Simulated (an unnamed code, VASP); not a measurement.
**GaN in VASP and in the unnamed code**

The input POSCAR:

```
GaN
1.0
   -0.0841429794      2.2547676633      2.2547676633
    2.2547676633     -0.0841429794      2.2547676633
    2.2547676633      2.2547676633     -0.0841429794
Ga N
1 1
Direct
   -0.0022964890     -0.0022964890     -0.0022964890
    0.2522964890      0.2522964890      0.2522964890
```

INCAR.step1

```
PREC = Accurate ; ENCUT = 520
ISMEAR = -1 ; SIGMA = 0.02
LREAL = F ; LASPH = T
NELM = 150 ; MAGMOM = 0 0 0 0 0 0
LSORBIT = T ; GGA_COMPAT = F
NBANDS = 30 ; GGA = PE
ALGO = Normal ; EDIFF = 1E-4
LWAVE = T ; LCHARG = F
```

File INCAR.step2:

```
PREC = Accurate ; ENCUT = 520
EDIFF = 1E-6 ; ISMEAR = -1
SIGMA = 0.02 ; LREAL = F
LASPH = T ; NELM = 150
ALGO = Normal ; ISIF = 2
LWAVE = F ; LCHARG = T
MAGMOM = 0 0 0 0 0 0 ; LORBIT = 11
LSORBIT = T ; GGA_COMPAT = F
LORBMOM = T ; METAGGA = R2SCAN
LMIXTAU = T ; LVHAR = T
NBANDS = 30 ; ISTART = 1
```

KPOINTS

```
Automatic mesh
0
Gamma
  10 10 10
```

Input for the unnamed code:

```yaml
crystal:
  lattice:
    - [-0.0841429794, 2.2547676633, 2.2547676633]
    - [2.2547676633, -0.0841429794, 2.2547676633]
    - [2.2547676633, 2.2547676633, -0.0841429794]
  atoms:
    - { symbol: Ga, position: [-0.002296489, -0.002296489, -0.002296489] }
    - { symbol: "N", position: [0.252296489, 0.252296489, 0.252296489] }
kpoints:
  mp_grid: { grid: [10, 10, 10] }
  band_path:
    path:
      - [0.0, 0.0, 0.0]
      - [-0.5, -0.5, 0.0]
      - [-0.375, -0.375, 0.25]
      - [-0.375, 0.0, 0.375]
      - [0.0, 0.0, 0.5]
      - [-0.5, -0.25, 0.25]
    npoints: 1
hamiltonian:
  xc: r2scan
scf:
  occupations: { method: fermi_dirac, width: 0.02 }
  n_extra_bands: 8
magnetization:
  noncollinear: true
  spin_orbit: true
output:
  forces: true
  stress: true
  eigenvalues: true
  write_density: true
  write_potential: true
  elf: true
  volumetric_format: npy
```

Change from the starting cell: epitaxial_111 strain +4.0%.

Alike in both runs: task single point; functional r2SCAN; k mesh 10 × 10 × 10; occupations fermi-dirac, width 0.02 eV; non-collinear spin, spin-orbit coupling.

```csv
,VASP,unnamed code
version,VASP 6.6.1,unnamed code
potentials or method,"VASP PAW PBE potentials, release 64 (Ga_d, N)","plane waves, PAW"
plane-wave cutoff (eV),520,500
valence electrons in the cell,18,18
```

|  | VASP | unnamed code | unnamed code less VASP |
| --- | --- | --- | --- |
| pressure (GPa) | -9.4 | -10.5 | -1.10 |
| traceless stress, the component that is largest in VASP (GPa) | 5.32 | 5.25 | -0.063 |
| rms of the force components (eV/Å) | 0.011 | 0.000 | -0.0105 |

VASP's potentials were made for PBE, not for r2SCAN. Atom by atom the forces differ by 0.011 eV/Å (rms over components).

Time and hardware:

- unnamed code: 9.5 s of wall time on 1 NVIDIA H100 GPU, with 2 threads of an AMD EPYC 7R13 (Zen 3).

Each run was timed once on a shared host, so it is rough. A time includes anything else that the run computed. The unnamed code was a development build. These times show the scale of the cost.
